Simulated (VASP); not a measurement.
A run of VASP 6.6.1:

INCAR

```
SYSTEM = WSeS
ALGO     = Normal         ! electronic algorithm
DIPOL    = 0.5 0.5 0.321
EDIFF    = 1E-6           ! SCF threshold, eV
ENCUT    = 400            ! plane-wave cutoff, eV
GGA      = CA             ! functional
GGA_COMPAT= .False.      
IDIPOL   = 3            
ISIF     = 2              ! what is computed and relaxed
ISMEAR   = 0              ! smearing method
LASPH    = .True.         ! aspherical terms in the spheres
LCHARG   = .False.        ! write CHGCAR
LDIPOL   = .True.       
LREAL    = .False.        ! projectors in reciprocal space
LWAVE    = .False.        ! write WAVECAR
NBANDS   = 35             ! bands
NELM     = 120            ! most SCF steps
NELMDL   = -8           
PREC     = Accurate       ! precision mode
SIGMA    = 0.02           ! smearing width, eV
```

The input KPOINTS:

```
k-points
0
Gamma
  12 12 1
  0 0 0
```

POSCAR

```
WSeS
1.0
    3.2180000000      0.0000000000      0.0000000000
   -1.6090000000      2.7868697494      0.0000000000
    0.0000000000      0.0000000000     42.8400000023
S W Se
2 2 2
Direct
    0.6666666667      0.3333333333      0.2131048926
    0.6666666667      0.3333333333      0.2844706793
    0.3333333333      0.6666666667      0.2487485833
    0.6666666667      0.3333333333      0.3936385412
    0.3333333333      0.6666666667      0.3544456921
    0.3333333333      0.6666666667      0.4327624797
```

Potentials or basis: VASP PAW LDA potentials, release 64 (S, W_sv, Se).

The run is started by

```sh
$ cat potpaw_LDA.64/S/POTCAR potpaw_LDA.64/W_sv/POTCAR potpaw_LDA.64/Se/POTCAR > POTCAR
$ mpirun -np 1 vasp_std > vasp.out
```

Hardware: 1 thread of Intel(R) Xeon(R) Processor (Emerald Rapids), on a shared host.

How long does it take, and how much memory?

Run time: 5.5 min on 1 thread of Intel(R) Xeon(R) Processor (Emerald Rapids), on a shared host, peak memory 0.41 GiB. Counts: scf iterations 28, k points 19.
